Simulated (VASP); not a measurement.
Here is a VASP 6.6.1 calculation.

Contents of INCAR:

```
SYSTEM = AgCl
PREC = Accurate
ENCUT = 400
EDIFF = 1E-6
ISMEAR = 0
SIGMA = 0.05
LREAL = .FALSE.
LASPH = .TRUE.
NELM = 120
ALGO = Normal
ISIF = 2
LWAVE = .FALSE.
LCHARG = .FALSE.
LDIPOL = .TRUE.
IDIPOL = 3
DIPOL = 0.5 0.5 0.268
GGA = PE
IVDW = 12
NBANDS = 26
GGA_COMPAT = .FALSE.
NELMDL = -8
```

The input KPOINTS:

```
Automatic mesh
0
G
  7 7 1
  0 0 0
```

The input POSCAR:

```
AgCl
1.0
    3.8966246552      0.0000000000      0.0000000000
    0.0000000000      3.8966246552      0.0000000000
    0.0000000000      0.0000000000     20.1478732958
Ag Cl
2 2
Direct
    0.0000000000      0.0000000000      0.1985321201
    0.5000000000      0.5000000000      0.3337564355
    0.5000000000      0.5000000000      0.1985321201
    0.0000000000      0.0000000000      0.3398807008
```

Potentials or basis: VASP PAW PBE potentials, release 64 (Ag, Cl).

Run with:

```sh
$ cat potpaw_PBE.64/Ag/POTCAR potpaw_PBE.64/Cl/POTCAR > POTCAR
$ mpirun -np 1 vasp_std > vasp.out
```

Q: Estimate the dispersion energy per atom.

A: -0.214 eV.

Q: Estimate the largest force.

A: 0.266 eV/Å.

Q: Predict the band gap on the k mesh.

A: 1.15 eV (least direct gap 2.59 eV).

Forces on the atoms (eV/Å):
```
Ag   0.000  0.000  0.256
Ag   0.000  0.000 -0.006
Cl   0.000  0.000 -0.266
Cl   0.000  0.000  0.016
```

Cost: the PBE+D3(BJ) single point behind this (4 atoms in its input) took 3.3 min of wall time on one MPI rank of Intel Xeon 8259CL. The host was shared with other jobs.
